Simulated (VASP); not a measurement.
A run of VASP 6.6.1:

The input INCAR:

```
PREC = Accurate
ENCUT = 520
EDIFF = 1E-7
ISMEAR = -1
SIGMA = 0.05
LREAL = False
LASPH = True
NELM = 150
ALGO = Normal
ISIF = 2
LWAVE = False
LCHARG = False
ISPIN = 2
MAGMOM = 2 2
LORBIT = 11
LMAXMIX = 4
GGA = PE
NBANDS = 20
```

File KPOINTS:

```
regular mesh
0
Gamma
  21 21 11
```

POSCAR

```
Co
1.0
    2.5219925365      0.0000000000      0.0000000000
   -1.2609962682      2.1841096048      0.0000000000
    0.0000000000      0.0000000000      4.1163822462
Co
2
Direct
    0.3333333333      0.6666666667      0.2500000000
    0.6666666667      0.3333333333      0.7500000000
```

Potentials or basis: VASP PAW PBE potentials, release 64 (Co).

The run is started by

```console
$ cat potpaw_PBE.64/Co/POTCAR > POTCAR
$ mpirun -np 1 vasp_std > vasp.out
```

Hardware: 1 thread of AMD EPYC (Zen 3), with other jobs on the host.

Question: Estimate the wall time of this run.

Answer: Wall time 5 min on 1 thread of AMD EPYC (Zen 3), on a shared host, peak memory 0.26 GiB. Counts: scf iterations 14, k points 288.
